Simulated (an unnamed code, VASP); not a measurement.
# One calculation of P, two programs

File INCAR:

```
PREC = Accurate ; ENCUT = 600
EDIFF = 1E-6 ; ISMEAR = 0
SIGMA = 0.1 ; LREAL = F
LASPH = T ; NELM = 60
ALGO = Normal ; ISIF = 3
LWAVE = F ; LCHARG = F
GGA = PE ; IBRION = 2
NSW = 80 ; EDIFFG = -0.025
```

File KPOINTS:

```
regular mesh
0
Gamma
  4 4 2
```

POSCAR

```
P
1.0
    4.6377242461      2.6989931382      1.6065925863
   -4.6205133838      2.7185143462      1.5226948563
    0.0682334486     -5.4836793105      6.3711133032
P
12
Direct
    0.9860134993      0.8031425954      0.4930366697
    0.4673275164      0.2978729618      1.0004924162
    0.8562487366      0.3287575045      0.1448810736
    0.3567151659      0.8321120420      0.6463642598
    0.0494309265      0.7435526003      0.2328467012
    0.5456235975      0.2407199249      0.7329067442
    0.5160147263      0.7078836011      0.0047848542
    0.0289679174      0.2243087456      0.5126282360
    0.6456167448      0.1630026493      0.3531807606
    0.1424487662      0.6537107064      0.8489454439
    0.4436310557      0.7602111706      0.2637296655
    0.9619613472      0.2447254980      0.7662031751
```

Input for the unnamed code:

```yaml
crystal:
  lattice:
    - [4.6377242461, 2.6989931382, 1.6065925863]
    - [-4.6205133838, 2.7185143462, 1.5226948563]
    - [0.0682334486, -5.4836793105, 6.3711133032]
  atoms:
    - { symbol: P, position: [0.9860134993, 0.8031425954, 0.4930366697] }
    - { symbol: P, position: [0.4673275164, 0.2978729618, 1.0004924162] }
    - { symbol: P, position: [0.8562487366, 0.3287575045, 0.1448810736] }
    - { symbol: P, position: [0.3567151659, 0.832112042, 0.6463642598] }
    - { symbol: P, position: [0.0494309265, 0.7435526003, 0.2328467012] }
    - { symbol: P, position: [0.5456235975, 0.2407199249, 0.7329067442] }
    - { symbol: P, position: [0.5160147263, 0.7078836011, 0.0047848542] }
    - { symbol: P, position: [0.0289679174, 0.2243087456, 0.512628236] }
    - { symbol: P, position: [0.6456167448, 0.1630026493, 0.3531807606] }
    - { symbol: P, position: [0.1424487662, 0.6537107064, 0.8489454439] }
    - { symbol: P, position: [0.4436310557, 0.7602111706, 0.2637296655] }
    - { symbol: P, position: [0.9619613472, 0.244725498, 0.7662031751] }
basis:
  ecutwfc: 420
kpoints:
  mp_grid: { grid: [4, 4, 2] }
hamiltonian:
  xc: pbe
scf:
  occupations: { method: gaussian, width: 0.1 }
  lower_state_search: "off"
output:
  forces: true
  stress: true
  eigenvalues: true
relax:
  adjacent_minimum: "off"
  f_tol: 0.025
  max_steps: 60
  cell: { stress_tol: 0.25 }
```

Change from the starting cell: cell x2, atoms moved at random (sigma 0.05 Å) and cell strained at random (1.5 %), then relaxed without symmetry.

Alike in both runs: task relaxation of cell and atoms; functional PBE; k mesh 4 × 4 × 2; occupations gaussian, width 0.1 eV; no spin polarisation.

|  | VASP | unnamed code |
| --- | --- | --- |
| version | VASP 6.6.1 | unnamed code |
| potentials or method | VASP PAW PBE potentials, release 64 (P) | scalar-relativistic, plane waves, PAW |
| plane-wave cutoff (eV) | 600 | 420 |
| valence electrons in the cell | 60 | 60 |

```csv
,VASP,unnamed code,unnamed code less VASP
"gap on the k mesh at the Fermi level, each at its own relaxed structure (eV)",0.61,0.58,-0.030
relaxed volume (Å³/atom),19.89,19.90,+0.006
relaxed length of the cell vector where the two differ most in proportion (Å),5.615,5.621,+0.0062
```

How long it took:

- unnamed code: 77 s of wall time on 1 thread of an Intel Xeon 6975P-C (Granite Rapids), started by `dft run input.yaml --threads 1 --pin off --max-ram 2560MiB --backend cpu --events-out ev --progress --plain --runs-dir out`.

Each time is that of a single run on a host shared with other jobs, which can slow it. The unnamed code's time covers its whole relaxation, of 9 steps. The unnamed code was a development build.
